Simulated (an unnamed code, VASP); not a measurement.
## One calculation of NaTe2, two programs

```
CELL_PARAMETERS angstrom
3.13924 -3.17859 0.51514
3.13924 3.17859 0.51514
-0.83226 0.00000 4.93372
ATOMIC_POSITIONS crystal
Na 0.00000 0.00000 0.50000
Te 0.50000 0.00000 0.00000
Te 0.00000 0.50000 0.00000
```

Alike in both runs: functional PBE; k mesh 4 × 4 × 4; occupations gaussian, width 0.1 eV; no spin polarisation.

The unnamed code relaxed the structure, and its values are those at the end. VASP's run is a single point on that final structure, the one shown.

|  | VASP | unnamed code |
| --- | --- | --- |
| version | VASP 6.6.1 | unnamed code |
| potentials or method | VASP PAW PBE potentials, release 64 (Na_pv, Te) | scalar-relativistic, plane waves, PAW |
| plane-wave cutoff (eV) | 520 | 420 |
| valence electrons in the cell | 19 | 41 |

```csv
,VASP,unnamed code,unnamed code less VASP
gap on the k mesh at the Fermi level (eV),none,none,-
pressure (GPa),0.1,0.1,+0.01
```

A gap of «none» marks a metal or a gap that the smearing closes. With one functional, cell and mesh, what is left measures potentials, basis and numerics. VASP's potentials hold 19 valence electrons a cell and the unnamed code's 41, so a difference there can come from the potentials and not from the codes.

Spin-orbit coupling is off throughout.

Run times:

|  | unnamed code | VASP |
| --- | --- | --- |
| wall time | 26 s | not given |
| run on | 1 thread | 1 core |
| processor | Arm Neoverse V2 | Intel Xeon 6975P-C (Granite Rapids) |
| launch command | `dft run input.yaml --threads 1 --pin off --max-ram 2560MiB --backend cpu --events-out ev --progress --plain --runs-dir out` | `mpirun -np 1 vasp_std > vasp.out` |

Each run was timed once on a shared host, so it is rough. The unnamed code's time covers its whole relaxation, of 10 steps. The unnamed code was a development build. These times show the scale of the cost.
